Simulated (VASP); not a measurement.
# Rb2MnN6 (Fm-3m) in VASP: single point with r2SCAN

Aim: the single point of Rb2MnN6 with r2SCAN.

All numbers are computed with VASP 6.6.1; they aren't measurements. Logs are shortened: lines on timing, memory, paths and dates and some standing lists are left out, and cuts for length are marked.

## 1. The cell of the first run

Symmetry: Fm-3m, No. 225, cubic system. Conventional cell: a = 8.143 Å, b = 8.143 Å, c = 8.143 Å, α = 90.00°, β = 90.00°, γ = 90.00°. Within 3.8 Å of Rb (site symmetry -43m) lie 12 N at 2.90 Å and 4 Mn at 3.53 Å. Mn (site symmetry m-3m) has 6 N at 1.67 Å within 2.2 Å. N (site symmetry 4mm) has 1 Mn at 1.67 Å within 2.2 Å.

## 2. Single point, r2SCAN

POSCAR reads:

```
Rb2MnN6
1.0
    0.0000000000      4.0715830000      4.0715830000
    4.0715830000      0.0000000000      4.0715830000
    4.0715830000      4.0715830000      0.0000000000
Rb Mn N
2 1 6
Direct
    0.2500000000      0.2500000000      0.2500000000
    0.7500000000      0.7500000000      0.7500000000
    0.0000000000      0.0000000000      0.0000000000
    0.7950000000      0.2050000000      0.2050000000
    0.2050000000      0.7950000000      0.2050000000
    0.2050000000      0.7950000000      0.7950000000
    0.7950000000      0.2050000000      0.7950000000
    0.2050000000      0.2050000000      0.7950000000
    0.7950000000      0.7950000000      0.2050000000
```

INCAR.step1 reads:

```
PREC     = Accurate       # precision mode
ENCUT    = 660            # plane-wave cutoff, eV
ISMEAR   = -1             # smearing method
SIGMA    = 0.1            # smearing width, eV
LREAL    = F              # projectors in reciprocal space
LASPH    = T              # aspherical terms in the spheres
NELM     = 120            # most SCF steps
NBANDS   = 40             # bands
GGA      = PE             # functional
ALGO     = Normal         # electronic algorithm
EDIFF    = 1E-5           # SCF threshold, eV
LWAVE    = T              # write WAVECAR
LCHARG   = F              # write CHGCAR
GGA_COMPAT= F
```

INCAR.step2 reads:

```
PREC     = Accurate       # precision mode
ENCUT    = 660            # plane-wave cutoff, eV
EDIFF    = 1E-6           # SCF threshold, eV
ISMEAR   = -1             # smearing method
SIGMA    = 0.1            # smearing width, eV
LREAL    = F              # projectors in reciprocal space
LASPH    = T              # aspherical terms in the spheres
NELM     = 120            # most SCF steps
ALGO     = Normal         # electronic algorithm
ISIF     = 2              # what is computed and relaxed
LWAVE    = F              # write WAVECAR
LCHARG   = F              # write CHGCAR
METAGGA  = R2SCAN         # meta-GGA
LMIXTAU  = T            
NBANDS   = 40             # bands
ISTART   = 1            
GGA_COMPAT= F
```

KPOINTS reads:

```
regular mesh
0
Gamma
  7 7 7
```

Potentials or basis: VASP PAW PBE potentials, release 64 (Rb_sv, Mn_pv, N).

The run is started by

```
$ cat potpaw_PBE.64/Rb_sv/POTCAR potpaw_PBE.64/Mn_pv/POTCAR potpaw_PBE.64/N/POTCAR > POTCAR
$ cp INCAR.step1 INCAR
$ mpirun -np 1 vasp_std > vasp.out
$ cp INCAR.step2 INCAR
$ mpirun -np 1 vasp_std > vasp.out
```

OUTCAR:

```text
PREC = Accurate
   ENCUT = 660
   EDIFF = 1E-6
   ISMEAR = -1
   LREAL = F
   LASPH = T
   NELM = 120
   ISIF = 2
   METAGGA = R2SCAN
   ISTART = 1

 ion  position               nearest neighbor table
   1  0.250  0.250  0.250-   4 2.90   9 2.90   5 2.90   9 2.90   8 2.90   4 2.90   5 2.90   8 2.90
                             6 2.90   7 2.90   6 2.90   7 2.90   3 3.53   3 3.53   3 3.53   3 3.53
   2  0.750  0.750  0.750-   6 2.90   7 2.90   9 2.90   9 2.90   7 2.90   8 2.90   6 2.90   8 2.90
                             4 2.90   5 2.90   4 2.90   5 2.90   3 3.53   3 3.53   3 3.53   3 3.53
   3  0.000  0.000  0.000-   4 1.67   5 1.67   6 1.67   7 1.67   8 1.67   9 1.67   2 3.53   2 3.53
                             1 3.53   2 3.53   2 3.53   1 3.53   1 3.53   1 3.53
   4  0.795  0.205  0.205-   3 1.67   1 2.90   1 2.90   2 2.90   2 2.90
   5  0.205  0.795  0.205-   3 1.67   1 2.90   1 2.90   2 2.90   2 2.90
   6  0.205  0.795  0.795-   3 1.67   2 2.90   2 2.90   1 2.90   1 2.90
   7  0.795  0.205  0.795-   3 1.67   2 2.90   2 2.90   1 2.90   1 2.90
   8  0.205  0.205  0.795-   3 1.67   2 2.90   1 2.90   2 2.90   1 2.90
   9  0.795  0.795  0.205-   3 1.67   2 2.90   2 2.90   1 2.90   1 2.90

  LATTYP: Found a face centered cubic cell.
 ALAT       =     8.1431660000

  Lattice vectors:

 A1 = (   0.0000000000,   4.0715830000,   4.0715830000)
 A2 = (   4.0715830000,   0.0000000000,   4.0715830000)
 A3 = (   4.0715830000,   4.0715830000,   0.0000000000)

Analysis of symmetry for initial positions (statically):
=====================================================================
 Subroutine PRICEL returns:
 Original cell was already a primitive cell.

 Routine SETGRP: Setting up the symmetry group for a
 face centered cubic supercell.

 Subroutine GETGRP returns: Found 48 space group operations
 (whereof 48 operations were pure point group operations)
 out of a pool of 48 trial point group operations.

The static configuration has the point symmetry O_h .

Analysis of symmetry for dynamics (positions and initial velocities):
=====================================================================
 Subroutine PRICEL returns:
 Original cell was already a primitive cell.

 Routine SETGRP: Setting up the symmetry group for a
 face centered cubic supercell.

 Subroutine GETGRP returns: Found 48 space group operations
 (whereof 48 operations were pure point group operations)
 out of a pool of 48 trial point group operations.

The dynamic configuration has the point symmetry O_h .

 Subroutine INISYM returns: Found 48 space group operations
 (whereof 48 operations are pure point group operations),
 and found     1 'primitive' translations

----------------------------------------------------------------------------------------

                                     Primitive cell

  volume of cell :     134.9957

  direct lattice vectors                    reciprocal lattice vectors
     0.000000000  4.071583000  4.071583000    -0.122802360  0.122802360  0.122802360
     4.071583000  0.000000000  4.071583000     0.122802360 -0.122802360  0.122802360
     4.071583000  4.071583000  0.000000000     0.122802360  0.122802360 -0.122802360

  length of vectors
     5.758087899  5.758087899  5.758087899     0.212699926  0.212699926  0.212699926

  position of ions in fractional coordinates (direct lattice)
     0.250000000  0.250000000  0.250000000
     0.750000000  0.750000000  0.750000000
     0.000000000  0.000000000  0.000000000
     0.795000000  0.205000000  0.205000000
     0.205000000  0.795000000  0.205000000
     0.205000000  0.795000000  0.795000000
     0.795000000  0.205000000  0.795000000
     0.205000000  0.205000000  0.795000000
     0.795000000  0.795000000  0.205000000

  ion indices of the primitive-cell ions
   primitive index   ion index
                 1           1
                 2           2
                 3           3
                 4           4
                 5           5
                 6           6
                 7           7
                 8           8
                 9           9

----------------------------------------------------------------------------------------

 KPOINTS: regular mesh

Automatic generation of k-mesh.
 Grid dimensions read from file:
 generate k-points for:    7    7    7

 Generating k-lattice:

  Cartesian coordinates                     Fractional coordinates (reciprocal lattice)
    -0.017543194  0.017543194  0.017543194     0.142857143  0.000000000  0.000000000
     0.017543194 -0.017543194  0.017543194     0.000000000  0.142857143  0.000000000
     0.017543194  0.017543194 -0.017543194     0.000000000  0.000000000  0.142857143

  Length of vectors
     0.030385704  0.030385704  0.030385704

  Shift w.r.t. Gamma in fractional coordinates (k-lattice)
     0.000000000  0.000000000  0.000000000

 Subroutine IBZKPT returns following result:
 ===========================================

 Found     20 irreducible k-points:

 Following reciprocal coordinates:
            Coordinates               Weight
  0.000000  0.000000  0.000000      1.000000
  0.142857  0.000000  0.000000      8.000000
  0.285714  0.000000  0.000000      8.000000
  0.428571  0.000000  0.000000      8.000000
  0.142857  0.142857  0.000000      6.000000
  0.285714  0.142857  0.000000     24.000000
[... 12 lines left out ...]
 -0.428571  0.428571  0.142857     24.000000
 -0.285714  0.428571  0.142857     24.000000
   k-points           NKPTS =     20   k-points in BZ     NKDIM =     20   number of bands    NBANDS=     40
   number of dos      NEDOS =    301   number of ions     NIONS =      9
   total plane-waves  NPLWV = 110592
   dimension x,y,z NGX =    48 NGY =   48 NGZ =   48
   dimension x,y,z NGXF=    96 NGYF=   96 NGZF=   96
   ions per type =               2   1   6
   NGX,Y,Z   is equivalent  to a cutoff of  13.86, 13.86, 13.86 a.u.
   NGXF,Y,Z  is equivalent  to a cutoff of  27.72, 27.72, 27.72 a.u.
 SYSTEM =  unknown system
   PREC   = accura    normal or accurate (medium, high low for compatibility)
   ISTART =      1    job   : 0-new  1-cont  2-samecut
   ICHARG =      0    charge: 1-file 2-atom 10-const
   ISPIN  =      1    spin polarized calculation?
   LNONCOLLINEAR =      F non collinear calculations
   LSORBIT =      F    spin-orbit coupling
   LASPH  =      T    aspherical Exc in radial PAW
   ENCUT  =  660.0 eV  48.51 Ry    6.96 a.u.  12.06 12.06 12.06*2*pi/ulx,y,z
   NELM   =    120;   NELMIN=  2; NELMDL=  0     # of ELM steps
   EDIFF  = 0.1E-05   stopping-criterion for ELM
   LREAL  =      F    real-space projection
   EDIFFG = 0.1E-04   stopping-criterion for IOM
   NSW    =      0    number of steps for IOM
   IBRION =     -1    ionic relax: 0-MD 1-quasi-New 2-CG
   NFREE  =      0    steps in history (QN), initial steepest desc. (CG)
   ISIF   =      2    stress and relaxation
   ISYM   =      2    0-nonsym 1-usesym 2-fastsym
   POTIM  = 0.5000    time-step for ionic-motion
   TEBEG  =    0.0;   TEEND  =   0.0 temperature during run
   PSTRESS=    0.0 pullay stress
   NELECT =      61.0000    total number of electrons
   NUPDOWN=      -1.0000    fix difference up-down
   EMIN   =  10.00;   EMAX   =-10.00  energy-range for DOS
   EFERMI =   0.00;   METHOD = LEGACY
   ISMEAR =    -1;   SIGMA  =   0.10  broadening in eV -4-tet -1-fermi 0-gaus
   EFERMI_NEDOS =   21; number of points for ismear=-14 and -15
   IALGO  =     38    algorithm
   IMIX   =      4    mixing-type and parameters
     AMIX     =   0.40;   BMIX     =  1.00
     AMIX_MAG =   1.60;   BMIX_MAG =  1.00
  volume/ion in A,a.u.               =      15.00       101.22
  Fermi-wavevector in a.u.,A,eV,Ry     =   1.256256  2.373980 21.472431  1.578179
  Thomas-Fermi vector in A             =   2.389973
   LORBIT       =      0    0 simple, 1 ext, 2 COOP (PROOUT), +10 PAW based schemes
   METAGGA = R2SCAN    functional components
   LHFCALC =     F    Hartree Fock is set to
   AEXX    =    0.0000 exact exchange contribution
   IVDW    =     0    specifies the selected vdW correction
   LEPSILON=     F    determine dielectric tensor
   LRPA    =     F    only Hartree local field effects (RPA)
 non-spin polarized calculation
  energy-cutoff  :      660.00
  volume of cell :      135.00
 maximum number of plane-waves:      5223
   NGX = 25   NGY = 25   NGZ = 25

 number of electron      60.9999996 magnetization

 Free energy of the ion-electron system (eV)
  ---------------------------------------------------
  ext. energy  EPLUGINS =         0.00000000
  ---------------------------------------------------
  free energy    TOTEN  =       -78.88046879 eV

  energy without entropy =      -78.69390225  energy(sigma->0) =      -78.78718552

 E-fermi :   1.4039     XC(G=0): -10.2822

 val. band max:        1.4025822471   @ k =  -0.1429   0.1429   0.0000
 cond. band min:       1.4255822656   @ k =   0.4286   0.2857   0.1429
 fundamental gap:      0.0230000185
 Fermi energy:         1.4038759094

 k-point     1 :       0.0000    0.0000    0.0000
  band No.  band energies     occupation
      1     -51.1081      2.00000
      2     -51.1081      2.00000
      3     -51.1081      2.00000
      4     -24.6701      2.00000
      5     -24.5633      2.00000
      6     -15.3502      2.00000
[... 32 lines left out ...]
     39       8.1486      0.00000
     40       8.1486      0.00000

 k-point     2 :       0.1429    0.0000    0.0000
  band No.  band energies     occupation
      1     -51.1081      2.00000
      2     -51.1081      2.00000
      3     -51.1081      2.00000
      4     -24.6637      2.00000
      5     -24.5676      2.00000
      6     -15.3640      2.00000
[... 763 lines left out ...]
     39       6.9908      0.00000
     40       7.9835      0.00000

 k-point    20 :      -0.2857    0.4286    0.1429
  band No.  band energies     occupation
      1     -51.1081      2.00000
      2     -51.1081      2.00000
      3     -51.1081      2.00000
      4     -24.6114      2.00000
      5     -24.6073      2.00000
      6     -15.4491      2.00000
[... 32 lines left out ...]
     39       7.1120      0.00000
     40       7.8595      0.00000

------------------------ aborting loop because EDIFF is reached ----------------------------------------

  FORCE on cell =-STRESS in cart. coord.  units (eV):
  Direction    XX          YY          ZZ          XY          YZ          ZX
  --------------------------------------------------------------------------------------
  -------------------------------------------------------------------------------------
  Total       16.9181134     16.9181134     16.9181134      0.0000000      0.0000000      0.0000000
  in kB      200.7902598    200.7902598    200.7902598      0.0000000      0.0000000      0.0000000
  external PRESSURE =     200.7902598 kB  Pullay stress =       0.0000000 kB

 VOLUME and BASIS-vectors are now :
 -----------------------------------------------------------------------------
  energy-cutoff  :      660.00
  volume of cell :      135.00
      direct lattice vectors                 reciprocal lattice vectors
     0.000000000  4.071583000  4.071583000    -0.122802360  0.122802360  0.122802360
     4.071583000  0.000000000  4.071583000     0.122802360 -0.122802360  0.122802360
     4.071583000  4.071583000  0.000000000     0.122802360  0.122802360 -0.122802360

 POSITION                                       TOTAL-FORCE (eV/Angst)
 -----------------------------------------------------------------------------------
      2.03579      2.03579      2.03579        -0.000000      0.000000      0.000000
      6.10737      6.10737      6.10737         0.000000     -0.000000      0.000000
      0.00000      0.00000      0.00000         0.000000      0.000000      0.000000
      1.66935      4.07158      4.07158         3.884928      0.000000      0.000000
      4.07158      1.66935      4.07158         0.000000      3.884928      0.000000
      6.47382      4.07158      4.07158        -3.884928      0.000000      0.000000
      4.07158      6.47382      4.07158         0.000000     -3.884928      0.000000
      4.07158      4.07158      1.66935         0.000000      0.000000      3.884928
      4.07158      4.07158      6.47382         0.000000      0.000000     -3.884928
 -----------------------------------------------------------------------------------
    total drift:                               -0.000000     -0.000000     -0.000000

  FREE ENERGIE OF THE ION-ELECTRON SYSTEM (eV)
  ---------------------------------------------------
  free  energy   TOTEN  =       -78.8804687873 eV

  energy  without entropy=      -78.6939022452  energy(sigma->0) =      -78.78718552
```

It took 13 min on 1 thread of AMD EPYC 7R43 (Zen 3), shared host; peak memory 0.41 GiB.

Results:

| Item | Value |
| --- | --- |
| Free energy | -78.8805 eV |
| Pressure | 20.1 GPa |
| Largest force | 3.885 eV/Å |
| Band gap on the k mesh | zero (an odd number of electrons rules out a gap without spin polarisation) |

Forces on the atoms (eV/Å):
```
Rb   0.000  0.000  0.000
Rb   0.000  0.000  0.000
Mn   0.000  0.000  0.000
N    3.885  0.000  0.000
N    0.000  3.885  0.000
N   -3.885  0.000  0.000
N    0.000 -3.885  0.000
N    0.000  0.000  3.885
N    0.000  0.000 -3.885
```

Caveat: the cell stands under pressure; the PAW data sets were made with another functional, which shifts forces and pressure a little; the run has no spin polarisation.

The gap in the log of VASP goes by the Fermi energy; the results here count the filled bands.